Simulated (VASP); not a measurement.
Te:

```
CELL_PARAMETERS angstrom
3.18909 0.00000 0.00000
0.00000 3.18909 0.00000
0.00000 0.00000 3.18909
ATOMIC_POSITIONS crystal
Te 0.00000 0.00000 0.00000
```

This isn't the form of Te at room conditions, which is trigonal, of chains.

Base run:

| Property | Result |
| --- | --- |
| Program | VASP 6.6.1 |
| Functional | r2SCAN |
| Potentials or basis | VASP PAW PBE potentials, release 64 (Te) |
| Cutoff | 520 eV |
| k mesh | 16 × 16 × 16 |
| Occupations | fermi-dirac, width 0.1 eV |
| Spin | no spin polarisation |

Its results: band gap on the k mesh zero (bands 3 and 4 overlap by 5.95 eV); pressure -0.1 GPa.

**Question.** The run is repeated on the same cell with these changes: cutoff from 520 eV to 550 eV; k mesh from 16 × 16 × 16 to 5 × 5 × 5. What comes out?

**Answer.** Band gap on the k mesh zero (bands 3 and 4 overlap by 5.31 eV); pressure -1.0 GPa.

Caveats: some runs use coarse meshes; the PAW data sets were made with another functional, which shifts forces and pressure a little; spin-orbit coupling is left out, which moves the levels of the heavy elements.

Of two timed runs behind this (r2SCAN single point), the shorter took 20 s of wall time and the longer 80 s, on one MPI rank of AMD EPYC 7R13 (Zen 3) or Intel Xeon 8481C. Launch command: `mpirun -np 1 vasp_std > vasp.out`. The hosts were shared, so the times are rough.
